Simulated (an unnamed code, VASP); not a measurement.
## Two plane-wave programs on FeO

```
Fe O
1.0
     1.51768    0.87623    2.51579
    -1.51768    0.87623    2.51579
     0.00000   -1.75247    2.51579
Fe O
1 1
Direct
  0.00000 0.00000 0.00000
  0.50000 0.50000 0.50000
```

Alike in both runs: task single point; functional PBE; k mesh 10 × 10 × 10; occupations gaussian, width 0.05 eV; collinear spin; Hubbard terms Fe d U = 5.0 eV.

|  | VASP | unnamed code |
| --- | --- | --- |
| version | VASP 6.6.1 | unnamed code |
| potentials or method | VASP PAW PBE potentials, release 64 (Fe, O) | scalar-relativistic, plane waves, PAW |
| plane-wave cutoff (eV) | 520 | 420 |
| valence electrons in the cell | 14 | 22 |

|  | VASP | unnamed code | unnamed code less VASP |
| --- | --- | --- | --- |
| pressure (GPa) | -1.2 | 13.1 | +14.30 |
| traceless stress, the component that is largest in VASP (GPa) | -0.90 | -6.57 | -5.661 |
| net moment per atom (μB) | 2.00 | 2.00 | -0.001 |
| size of the moment on the site where the two differ most (μB) | 3.86 | 3.50 | -0.362 |

Site moments also hang on the region over which each program counts them. The programs project onto different local orbitals, so the same U acts differently, and such runs can settle in different states. VASP's potentials hold 14 valence electrons a cell and the unnamed code's 22, so a difference there can come from the potentials and not from the codes. The unnamed code's warnings: stability check not made.

How long it took:

|  | VASP | unnamed code |
| --- | --- | --- |
| wall time | not given | 2.3 s |
| run on | 1 core | 4 threads |
| processor | Intel Xeon 6975P-C (Granite Rapids) | Arm Neoverse V1 |
| launch command | `mpirun -np 1 vasp_std > vasp.out` | `dft run input.yaml --threads 4 --pin off --max-ram 9216MiB --backend cpu --events-out ev --progress --plain --runs-dir out` |

Each time is that of a single run on a host shared with other jobs, which can slow it. A time includes anything else that the run computed. The unnamed code was a development build. These times show the scale of the cost.
